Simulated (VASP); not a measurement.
Wanted: the native input for a VASP 6.6.1 run.

* Task: single point
* Functional: PBE
* Potentials or basis: VASP PAW PBE potentials, release 64 (I, Cu)
* Cutoff: 520 eV
* k mesh: 8 × 8 × 8
* Occupations: fermi-dirac, width 0.05 eV
* Spin: no spin polarisation
* Dipole correction: no
* Further INCAR settings: ALGO = Normal; EDIFF = 1e-06; NBANDS = 16

The structure of CuI lies in POSCAR:

```
CuI
1.0
    0.0000000000      3.0315000000      3.0315000000
    3.0315000000      0.0000000000      3.0315000000
    3.0315000000      3.0315000000      0.0000000000
I Cu
1 1
Direct
   -0.0046820000      0.0068710000      0.0036750000
    0.7620060000      0.7612780000      0.7376760000
```

This cell differs from its parent crystal: atoms moved at random.

The input as run:

INCAR

```
SYSTEM = CuI
ALGO = Normal
EDIFF = 1E-6
ENCUT = 520
GGA = PE
ISIF = 2
ISMEAR = -1
LASPH = .TRUE.
LCHARG = .FALSE.
LREAL = .FALSE.
LWAVE = .FALSE.
NBANDS = 16
NELM = 100
PREC = Accurate
SIGMA = 0.05
```

KPOINTS

```
k-points
0
G
  8 8 8
  0 0 0
```

Potentials or basis: VASP PAW PBE potentials, release 64 (I, Cu).

Run with:

```sh
$ cat potpaw_PBE.64/I/POTCAR potpaw_PBE.64/Cu/POTCAR > POTCAR
$ mpirun -np 1 vasp_std > vasp.out
```

Results of the run:

The pressure is 0.5 GPa. The largest force is 0.181 eV/Å and the band gap on the k mesh is 1.13 eV.

Caveat: the cell differs from its parent crystal (atoms moved at random); spin-orbit coupling is left out, which moves the levels of the heavy elements.

Wall time 98 s on 1 thread of AMD EPYC 9R45 96-Core Processor (Zen 5), with other jobs on the host, peak memory 0.34 GiB.
